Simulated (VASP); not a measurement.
Wanted: the native input for a VASP 6.6.1 run.

| Property | Result |
| --- | --- |
| Task | relaxation of cell and atoms |
| Functional | PBEsol-based global hybrid with 25 % exact exchange |
| Potentials or basis | VASP PAW PBE potentials, release 64 (Ir) |
| Cutoff | 600 eV |
| k mesh | 6 × 6 × 6 |
| Occupations | fermi-dirac, width 0.05 eV |
| Spin | no spin polarisation |
| Dipole correction | no |
| Grid for exact exchange (PRECFOCK) | Normal |
| Share of exact exchange | 0.25 |
| Further INCAR settings | ALGO = Normal; EDIFF = 1e-07; IBRION = 2; EDIFFG = -0.01; NSW = 60; ISIF = 3 |

The system is Ir.

```
Ir
1.0
     0.00000    1.91560    1.91560
     1.91560    0.00000    1.91560
     1.91560    1.91560    0.00000
Ir
1
Direct
  0.00000 0.00000 0.00000
```

One way to write it, as run:

POSCAR

```
Ir
1.0
    0.0000000000      1.9156000000      1.9156000000
    1.9156000000      0.0000000000      1.9156000000
    1.9156000000      1.9156000000      0.0000000000
Ir
1
Direct
    0.0000000000      0.0000000000      0.0000000000
```

INCAR.step1

```
PREC = Accurate
ENCUT = 600
EDIFF = 1E-5
ISMEAR = -1
SIGMA = 0.05
LREAL = F
LASPH = T
NELM = 80
ALGO = Normal
LWAVE = T
LCHARG = F
GGA = PE
NBANDS = 10
```

INCAR.step2

```
PREC = Accurate
ENCUT = 600
EDIFF = 1E-7
ISMEAR = -1
SIGMA = 0.05
LREAL = F
LASPH = T
NELM = 80
ALGO = Normal
ISIF = 3
LWAVE = F
LCHARG = F
GGA = PS
LHFCALC = T
AEXX = 0.25
PRECFOCK = Normal
IBRION = 2
NSW = 60
EDIFFG = -0.01
ISTART = 1
```

KPOINTS

```
regular mesh
0
Gamma
  6 6 6
```

Potentials or basis: VASP PAW PBE potentials, release 64 (Ir).

Run with:

```bash
$ cat potpaw_PBE.64/Ir/POTCAR > POTCAR
$ cp INCAR.step1 INCAR
$ mpirun -np 1 vasp_std > vasp.out
$ cp INCAR.step2 INCAR
$ mpirun -np 1 vasp_std > vasp.out
```

It gave:

* Relaxed volume: 13.82 Å³/atom
* Relaxed cell: a = 2.694 Å, b = 2.694 Å, c = 2.694 Å, α = 60.00°, β = 60.00°, γ = 60.00°
* Space group after relaxing (to 0.1 Å): Fm-3m (No. 225)
* Energy gained by relaxing: 5.3 meV/atom
* Ionic steps: 4
* Pressure after relaxing: 0.0 GPa
* Band gap on the k mesh: zero (an odd number of electrons rules out a gap without spin polarisation)

Caveat: the k points lie up to 0.48 Å⁻¹ apart in the final cell, too coarse for converged energies and pressures of a metal; the PAW data sets were made with another functional, which shifts forces and pressure a little; spin-orbit coupling is left out, which moves the levels of the heavy elements.

Run time: 28 min on 1 thread of Intel(R) Xeon(R) Platinum 8488C (Sapphire Rapids), on a shared host, peak memory 0.19 GiB.
